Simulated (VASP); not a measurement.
**AlN: single point with PBE**

The system is AlN.

```xyz
4
Lattice="3.1067 0.0000 0.0000 -1.5533 2.6905 0.0000 0.0000 0.0000 4.9786" Properties=species:S:1:pos:R:3 pbc="T T T"
Al    0.0000    1.7937   -0.0040
Al    1.5533    0.8968    2.4853
N     0.0000    1.7937    1.8958
N     1.5533    0.8968    4.3851
```

| Item | Value |
| --- | --- |
| Program | VASP 6.6.1 |
| Task | single point |
| Functional | PBE |
| Potentials or basis | VASP PAW PBE potentials, release 64 (Al, N) |
| Cutoff | 600 eV |
| k mesh | 12 × 12 × 6 |
| Occupations | gaussian, width 0.01 eV |
| Spin | no spin polarisation |
| Dipole correction | no |
| Further INCAR settings | ALGO = Normal; EDIFF = 1e-06; NBANDS = 16 |

```yaml
Pressure: 4.3 GPa
Largest_force: 0.009 eV/Å
Band_gap_on_the_k_mesh: 4.24 eV
```

Forces on the atoms (eV/Å):
```
Al   0.000  0.000 -0.009
Al   0.000  0.000 -0.009
N    0.000  0.000  0.009
N    0.000  0.000  0.009
```

Stress tensor (GPa, compression positive):
```
4.33 0.00 0.00
0.00 4.33 0.00
0.00 0.00 4.17
```

Levels at points of the mesh, in eV from the valence-band top:
| k point | band 5 | band 6 | band 7 | band 8 | band 9 | band 10 | band 11 | band 12 |
| --- | --- | --- | --- | --- | --- | --- | --- | --- |
| (0.00, 0.00, 0.00) | -0.86 | -0.21 | -0.21 | 0.00 | 4.24 | 6.70 | 10.64 | 11.19 |
| (0.50, 0.00, 0.00) | -3.35 | -2.09 | -1.78 | -0.69 | 5.81 | 5.84 | 8.22 | 10.31 |
| (0.00, 0.00, 0.50) | -0.54 | -0.54 | -0.54 | -0.54 | 6.51 | 6.51 | 10.35 | 10.35 |
| (0.50, 0.00, 0.50) | -1.47 | -1.47 | -1.37 | -1.37 | 5.32 | 5.32 | 9.28 | 9.28 |

Wall time 44 s on 1 thread of Intel Xeon 8481C, on a shared host, peak memory 0.2 GiB.

Caveat: the cell stands under pressure. A k mesh can miss the band edges.
